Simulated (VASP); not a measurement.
# C (Fd-3m) in VASP: a series of runs

C is run at these levels: LDA; tasks: elastic constants.

All numbers are computed with VASP 6.6.1; they aren't measurements. Logs are shortened: lines on timing, memory, paths and dates and some standing lists are left out, and cuts for length are marked.

## (1) The cell of the first run

Symmetry: Fd-3m, No. 227, cubic system. Conventional cell: a = 3.532 Å, b = 3.532 Å, c = 3.532 Å, α = 90.00°, β = 90.00°, γ = 90.00°. Within 2.0 Å of C (site symmetry -43m) lie 4 C at 1.53 Å.

## (2) Elastic constants, LDA

INCAR

```
SYSTEM = C
PREC = Accurate ; ENCUT = 600
EDIFF = 1E-8 ; ISMEAR = 0
SIGMA = 0.01 ; LREAL = .FALSE.
LASPH = .TRUE. ; NELM = 80
ALGO = Normal ; ISIF = 3
LWAVE = .FALSE. ; LCHARG = .FALSE.
NBANDS = 11 ; IBRION = 6
NFREE = 2 ; POTIM = 0.015
NSW = 1
```

KPOINTS

```
Automatic mesh
0
G
  10 10 10
  0 0 0
```

POSCAR

```
C
1.0
    0.0000000000      1.7658696213      1.7658696213
    1.7658696213      0.0000000000      1.7658696213
    1.7658696213      1.7658696213      0.0000000000
C
2
Direct
    0.5000000000      0.5000000000      0.5000000000
    0.7500000000      0.7500000000      0.7500000000
```

Potentials or basis: VASP PAW LDA potentials, release 64 (C).

Command:

```console
$ cat potpaw_LDA.64/C/POTCAR > POTCAR
$ mpirun -np 1 vasp_std > vasp.out
```

OUTCAR:

```text
SYSTEM = C
   PREC = Accurate
   ENCUT = 600
   EDIFF = 1E-8
   ISMEAR = 0
   LREAL = .FALSE.
   LASPH = .TRUE.
   NELM = 80
   ISIF = 3
   IBRION = 6
   NFREE = 2
   POTIM = 0.015
   NSW = 1

 ion  position               nearest neighbor table
   1  0.500  0.500  0.500-   2 1.53   2 1.53   2 1.53   2 1.53
   2  0.750  0.750  0.750-   1 1.53   1 1.53   1 1.53   1 1.53

  LATTYP: Found a face centered cubic cell.
 ALAT       =     3.5317392426

  Lattice vectors:

 A1 = (   0.0000000000,   1.7658696213,   1.7658696213)
 A2 = (   1.7658696213,   0.0000000000,   1.7658696213)
 A3 = (   1.7658696213,   1.7658696213,   0.0000000000)

Analysis of symmetry for initial positions (statically):
=====================================================================
 Subroutine PRICEL returns:
 Original cell was already a primitive cell.

 Routine SETGRP: Setting up the symmetry group for a
 face centered cubic supercell.

 Subroutine GETGRP returns: Found 48 space group operations
 (whereof 24 operations were pure point group operations)
 out of a pool of 48 trial point group operations.

The static configuration has the point symmetry T_d .
 The point group associated with its full space group is O_h .

Analysis of symmetry for dynamics (positions and initial velocities):
=====================================================================
 Subroutine PRICEL returns:
 Original cell was already a primitive cell.

 Routine SETGRP: Setting up the symmetry group for a
 face centered cubic supercell.

 Subroutine GETGRP returns: Found 48 space group operations
 (whereof 24 operations were pure point group operations)
 out of a pool of 48 trial point group operations.

The dynamic configuration has the point symmetry T_d .
 The point group associated with its full space group is O_h .

 Subroutine INISYM returns: Found 48 space group operations
 (whereof 24 operations are pure point group operations),
 and found     1 'primitive' translations

----------------------------------------------------------------------------------------

                                     Primitive cell

  volume of cell :      11.0130

  direct lattice vectors                    reciprocal lattice vectors
     0.000000000  1.765869621  1.765869621    -0.283146612  0.283146612  0.283146612
     1.765869621  0.000000000  1.765869621     0.283146612 -0.283146612  0.283146612
     1.765869621  1.765869621  0.000000000     0.283146612  0.283146612 -0.283146612

  length of vectors
     2.497316768  2.497316768  2.497316768     0.490424317  0.490424317  0.490424317

  position of ions in fractional coordinates (direct lattice)
     0.500000000  0.500000000  0.500000000
     0.750000000  0.750000000  0.750000000

  ion indices of the primitive-cell ions
   primitive index   ion index
                 1           1
                 2           2

----------------------------------------------------------------------------------------

 KPOINTS: Automatic mesh

Automatic generation of k-mesh.
 Grid dimensions read from file:
 generate k-points for:   10   10   10

 Generating k-lattice:

  Cartesian coordinates                     Fractional coordinates (reciprocal lattice)
    -0.028314661  0.028314661  0.028314661     0.100000000  0.000000000  0.000000000
     0.028314661 -0.028314661  0.028314661     0.000000000  0.100000000  0.000000000
     0.028314661  0.028314661 -0.028314661     0.000000000  0.000000000  0.100000000

  Length of vectors
     0.049042432  0.049042432  0.049042432

[... 105 lines left out ...]

  FORCE on cell =-STRESS in cart. coord.  units (eV):
  Direction    XX          YY          ZZ          XY          YZ          ZX
  --------------------------------------------------------------------------------------
  -------------------------------------------------------------------------------------
  Total        0.0575815      0.0575815      0.0575815     -0.0000000     -0.0000000     -0.0000000
  in kB        8.3769833      8.3769833      8.3769833     -0.0000000     -0.0000000     -0.0000000
  external PRESSURE =       8.3769833 kB  Pullay stress =       0.0000000 kB
[... 89 lines left out ...]
  FREE ENERGIE OF THE ION-ELECTRON SYSTEM (eV)
  ---------------------------------------------------
  free  energy   TOTEN  =       -20.2424334700 eV

  energy  without entropy=      -20.2424334700  energy(sigma->0) =      -20.24243347

[... ionic steps 4 to 12 ...]

--------------------------------------- Ionic step       13  -------------------------------------------

 number of electron       7.9999998 magnetization

------------------------ aborting loop because EDIFF is reached ----------------------------------------
[... 67 lines left out ...]
--------------------------------------- Ionic step       15  -------------------------------------------

 number of electron       7.9999999 magnetization

 Free energy of the ion-electron system (eV)
  ---------------------------------------------------
  ext. energy  EPLUGINS =         0.00000000
  ---------------------------------------------------
  free energy    TOTEN  =       -20.24757803 eV

  energy without entropy =      -20.24757803  energy(sigma->0) =      -20.24757803

 E-fermi :  10.5429     XC(G=0): -13.6432

 val. band max:       10.3950365738   @ k =   0.0000   0.0000   0.0000
 cond. band min:      14.3589403538   @ k =   0.4000   0.4000   0.0000
 fundamental gap:      3.9639037800
 Fermi energy:        10.5428817341

 k-point     1 :       0.0000    0.0000    0.0000
  band No.  band energies     occupation
      1     -11.5568      2.00000
      2       9.9241      2.00000
      3      10.1628      2.00000
      4      10.3950      2.00000
      5      15.5795      0.00000
      6      15.7816      0.00000
      7      15.9949      0.00000
      8      24.3962      0.00000
      9      29.5548      0.00000
     10      37.1240      0.00000
     11      37.1252      0.00000
[... 309 lines left out ...]
 k-point    24 :       0.4000    0.3000    0.0000
  band No.  band energies     occupation
      1      -6.8738      2.00000
      2       2.1919      2.00000
      3       3.9444      2.00000
      4       4.6648      2.00000
      5      15.0126      0.00000
      6      18.1814      0.00000
      7      24.4139      0.00000
      8      24.5835      0.00000
      9      32.2673      0.00000
     10      33.2004      0.00000
     11      41.4313      0.00000

 [... further k-points ...]
[... 5 lines left out ...]
  --------------------------------------------------------------------------------------
  -------------------------------------------------------------------------------------
  Total        0.0603578      0.0649615      0.0649615      0.0000000     -0.0650784      0.0000000
  in kB        8.7808748      9.4506249      9.4506249      0.0000000     -9.4676362      0.0000000
  external PRESSURE =       9.2273749 kB  Pullay stress =       0.0000000 kB
[... 17 lines left out ...]
  FREE ENERGIE OF THE ION-ELECTRON SYSTEM (eV)
  ---------------------------------------------------
  free  energy   TOTEN  =       -20.2475780281 eV

  energy  without entropy=      -20.2475780281  energy(sigma->0) =      -20.24757803

 INTERNAL STRAIN TENSORS FROM STRAINED CELLS
 ============================================

 INTERNAL STRAIN TENSOR FOR ION    1 for displacements in x,y,z  (eV/Angst):
          X           Y           Z          XY          YZ          ZX
  --------------------------------------------------------------------------------
  x    -0.00000     0.00000    -0.00000    -0.00000     4.33985    -0.00000
  y    -0.00000    -0.00000    -0.00000     0.00000     0.00000     4.33995
  z    -0.00000     0.00000     0.00000     4.33971     0.00000     0.00000

 INTERNAL STRAIN TENSORS FROM DISPLACED ATOMS
 ============================================

 INTERNAL STRAIN TENSOR FOR ION    1 for displacements in x,y,z  (eV/Angst):
          X           Y           Z          XY          YZ          ZX
  --------------------------------------------------------------------------------
  x     0.00000     0.00000     0.00000     0.00000     4.33994     0.00000
  y     0.00000     0.00000     0.00000     0.00000     0.00000     4.33994
  z     0.00000     0.00000     0.00000     4.33994     0.00000     0.00000

 INTERNAL STRAIN TENSOR FOR ION    2 for displacements in x,y,z  (eV/Angst):
          X           Y           Z          XY          YZ          ZX
  --------------------------------------------------------------------------------
  x    -0.00000     0.00000     0.00000     0.00000    -4.33994     0.00000
  y     0.00000    -0.00000     0.00000     0.00000     0.00000    -4.33994
  z     0.00000     0.00000    -0.00000    -4.33994     0.00000     0.00000

 Eigenvectors and eigenvalues of the dynamical matrix
 ----------------------------------------------------

   1 f  =   39.761647 THz   249.829797 2PiTHz 1326.305785 cm-1   164.440885 meV
             X         Y         Z           dx          dy          dz
      1.765870  1.765870  1.765870     0.000000   -0.707107    0.000000
      2.648804  2.648804  2.648804     0.000000    0.707107    0.000000
[... 21 lines left out ...]
   6 f  =    0.000000 THz     0.000000 2PiTHz    0.000000 cm-1     0.000000 meV
             X         Y         Z           dx          dy          dz
      1.765870  1.765870  1.765870     0.000000    0.000000    0.707107
      2.648804  2.648804  2.648804     0.000000    0.000000    0.707107

--------------------------------------------------------------------------------------------------------

 ELASTIC MODULI CONTR FROM IONIC RELAXATION (kBar)
 Direction    XX          YY          ZZ          XY          YZ          ZX
 --------------------------------------------------------------------------------
 XX          -0.0000      0.0000     -0.0000     -0.0000     -0.0000      0.0000
 YY           0.0000     -0.0000      0.0000      0.0000      0.0000     -0.0000
 ZZ          -0.0000      0.0000     -0.0000     -0.0000     -0.0000      0.0000
 XY          -0.0000      0.0000     -0.0000    -70.5336     -0.0000      0.0000
 YZ          -0.0000      0.0000     -0.0000     -0.0000    -70.5336      0.0000
 ZX           0.0000     -0.0000      0.0000      0.0000      0.0000    -70.5336
 --------------------------------------------------------------------------------

 TOTAL ELASTIC MODULI (kBar)
 Direction    XX          YY          ZZ          XY          YZ          ZX
 --------------------------------------------------------------------------------
 XX       11032.0993   1493.2292   1493.2292      0.0000      0.0000      0.0000
 YY        1493.2292  11032.0993   1493.2292      0.0000     -0.0000     -0.0000
 ZZ        1493.2292   1493.2292  11032.0993     -0.0000      0.0000      0.0000
 XY           0.0000      0.0000     -0.0000   5942.6529     -0.0000      0.0000
 YZ           0.0000     -0.0000      0.0000     -0.0000   5942.6529      0.0000
 ZX           0.0000     -0.0000      0.0000      0.0000      0.0000   5942.6529
 --------------------------------------------------------------------------------
```

It took 2.4 min on 1 thread of Intel Xeon Platinum 8259CL at 2.50GHz (Skylake/Cascade Lake), shared host; peak memory 0.17 GiB.

Results:

| Quantity | Value |
| --- | --- |
| Elastic constants C11, C12, C44 | 1104, 150, 594 GPa |
| Voigt bulk modulus | 468 GPa |
| Highest phonon frequency at Γ | 1326 cm⁻¹ |

Phonon frequencies in cm⁻¹ (negative: imaginary):
```
              q point           frequencies
(0.000, 0.000, 0.000)  0 0 0 1326 1326 1326
```

Elastic tensor in Voigt notation (GPa, in the Cartesian axes of the cell as first typed):
```
1104  150  150    0    0    0
 150 1104  150    0    0    0
 150  150 1104    0    0    0
   0    0    0  594    0    0
   0    0    0    0  594    0
   0    0    0    0    0  594
```

Clamped-ion elastic tensor (GPa):
```
1104  150  150    0    0    0
 150 1104  150    0    0    0
 150  150 1104    0    0    0
   0    0    0  601    0    0
   0    0    0    0  601    0
   0    0    0    0    0  601
```

Note on the elastic constants: the cell is under a pressure of 0.84 GPa, the mean of the first three numbers on the first "in kB" line of OUTCAR. VASP's IBRION = 6 tables leave the pressure out of the nine constants of the upper-left block (C11, C12, …, C33). This is a convention, and it matters only for a stressed cell: the moduli and the test of stability need the slopes of stress against strain, which include it. So 0.84 GPa was added to those nine, and the others, such as C44, are unchanged. That makes C11 1104 GPa in place of 1103, and the Voigt bulk modulus 468 GPa in place of 467. The table in the OUTCAR excerpt is as VASP printed it.

## (3) Elastic constants, LDA

This run uses another cell than the first one, of 5.50 Å³/atom, 0.998 times its volume.

INCAR

```
SYSTEM = C
ALGO = Normal
EDIFF = 1E-8
ENCUT = 600
IBRION = 6
ISIF = 3
ISMEAR = 0
LASPH = .TRUE.
LCHARG = .FALSE.
LREAL = .FALSE.
LWAVE = .FALSE.
NBANDS = 11
NELM = 60
NFREE = 2
NSW = 1
POTIM = 0.015
PREC = Accurate
SIGMA = 0.01
```

KPOINTS

```
k-points
0
G
  10 10 10
  0 0 0
```

POSCAR

```
C
1.0
    0.0000000000      1.7646522272      1.7646522272
    1.7646522272      0.0000000000      1.7646522272
    1.7646522272      1.7646522272      0.0000000000
C
2
Direct
    0.5000000000      0.5000000000      0.5000000000
    0.7500000000      0.7500000000      0.7500000000
```

Potentials or basis: VASP PAW LDA potentials, release 64 (C).

Command:

```console
$ cat potpaw_LDA.64/C/POTCAR > POTCAR
$ mpirun -np 1 vasp_std > vasp.out
```

It took 2.8 min on 1 thread of Intel Xeon Platinum 8259CL at 2.50GHz (Skylake/Cascade Lake), shared host; peak memory 0.17 GiB.

It converged, with:

- Elastic constants C11, C12, C44: 1109, 153, 597 GPa
- Voigt bulk modulus: 472 GPa
- Highest phonon frequency at Γ: 1329 cm⁻¹

Phonon frequencies in cm⁻¹ (negative: imaginary):
| q point | frequencies |
| --- | --- |
| (0.000, 0.000, 0.000) | 0 0 0 1329 1329 1329 |

Elastic tensor in Voigt notation (GPa, in the Cartesian axes of the cell as first typed):
```
1109  153  153    0    0    0
 153 1109  153    0    0    0
 153  153 1109    0    0    0
   0    0    0  597    0    0
   0    0    0    0  597    0
   0    0    0    0    0  597
```

Clamped-ion elastic tensor (GPa):
```
1109  153  153    0    0    0
 153 1109  153    0    0    0
 153  153 1109    0    0    0
   0    0    0  604    0    0
   0    0    0    0  604    0
   0    0    0    0    0  604
```

Note on the elastic constants: here the cell is under a pressure of 1.8 GPa, so 1.8 GPa was added to the nine constants of the upper-left block (C11, C12, …, C33). That makes C11 1109 GPa in place of 1107, and the Voigt bulk modulus 472 GPa in place of 470.

Caveat: the cell is under stress, which shifts elastic constants.

## (4) Elastic constants, LDA

This run uses another cell than the first one, of 5.48 Å³/atom, 0.996 times its volume.

INCAR, as its differences from that of step 3:

```diff
@@ -4,2 +4,3 @@
 ENCUT = 600
+GGA = CA
 IBRION = 6
@@ -11,3 +12,2 @@
 LWAVE = .FALSE.
-NBANDS = 11
 NELM = 60
```

KPOINTS is that of step 3.

POSCAR

```
C
1.0
    0.0000000000      1.7634384256      1.7634384256
    1.7634384256      0.0000000000      1.7634384256
    1.7634384256      1.7634384256      0.0000000000
C
2
Direct
    0.5000000000      0.5000000000      0.5000000000
    0.7500000000      0.7500000000      0.7500000000
```

Command:

```console
$ cat potpaw_LDA.64/C/POTCAR > POTCAR
$ mpirun -np 1 vasp_std > vasp.out
```

Run time: 1.8 min. Hardware: 1 thread of Intel Xeon Platinum 8259CL at 2.50GHz (Skylake/Cascade Lake), shared host; peak memory 0.15 GiB.

Results (log left out):

- Elastic constants C11, C12, C44: 1114, 156, 600 GPa
- Voigt bulk modulus: 475 GPa
- Highest phonon frequency at Γ: 1332 cm⁻¹

Phonon frequencies in cm⁻¹ (negative: imaginary):
```
              q point           frequencies
(0.000, 0.000, 0.000)  0 0 0 1332 1332 1332
```

Elastic tensor in Voigt notation (GPa, in the Cartesian axes of the cell as first typed):
```
1114  156  156    0    0    0
 156 1114  156    0    0    0
 156  156 1114    0    0    0
   0    0    0  600    0    0
   0    0    0    0  600    0
   0    0    0    0    0  600
```

Clamped-ion elastic tensor (GPa):
```
1114  156  156    0    0    0
 156 1114  156    0    0    0
 156  156 1114    0    0    0
   0    0    0  608    0    0
   0    0    0    0  608    0
   0    0    0    0    0  608
```

Note on the elastic constants: here the cell is under a pressure of 2.8 GPa, so 2.8 GPa was added to the nine constants of the upper-left block (C11, C12, …, C33). That makes C11 1114 GPa in place of 1111, and the Voigt bulk modulus 475 GPa in place of 472.

Caveat: the cell is under stress, which shifts elastic constants.
